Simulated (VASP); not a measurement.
A run of VASP 6.6.1:

File INCAR:

```
PREC = Accurate
ENCUT = 520
EDIFF = 1E-6
ISMEAR = 0
SIGMA = 0.05
LREAL = False
LASPH = True
NELM = 150
ALGO = Normal
ISIF = 2
LWAVE = False
LCHARG = False
ISPIN = 2
MAGMOM = 2 -2 0 0 0 0
LORBIT = 11
LMAXMIX = 4
LDAU = True
LDAUTYPE = 2
LDAUL = 2 -1 -1
LDAUU = 3 0 0
LDAUJ = 0 0 0
LDAUPRINT = 1
GGA = PS
NBANDS = 39
```

KPOINTS

```
regular mesh
0
Gamma
  7 6 3
```

Contents of POSCAR:

```
VClO
1.0
    3.2999995500      0.0000000000      0.0000000000
    0.0000000000      3.7799994900      0.0000000000
    0.0000000000      0.0000000000      7.9099989300
V Cl O
2 2 2
Direct
    0.0000000000      0.5000000000      0.1148000000
    0.5000000000      0.0000000000      0.8852000000
    0.5000000000      0.5000000000      0.3279000000
    0.0000000000      0.0000000000      0.6721000000
    0.5000000000      0.5000000000      0.9542000000
    0.0000000000      0.0000000000      0.0458000000
```

Potentials or basis: VASP PAW PBE potentials, release 64 (V_sv, Cl, O).

Command:

```console
$ cat potpaw_PBE.64/V_sv/POTCAR potpaw_PBE.64/Cl/POTCAR potpaw_PBE.64/O/POTCAR > POTCAR
$ mpirun -np 1 vasp_std > vasp.out
```

Hardware: 1 thread of AMD EPYC 9R45 96-Core Processor (Zen 5) (shared host).

Q: How long does it take, and how much memory?

A: Run time: 2.4 min on 1 thread of AMD EPYC 9R45 96-Core Processor (Zen 5), on a shared host, peak memory 0.32 GiB. Counts: scf iterations 17, k points 32.
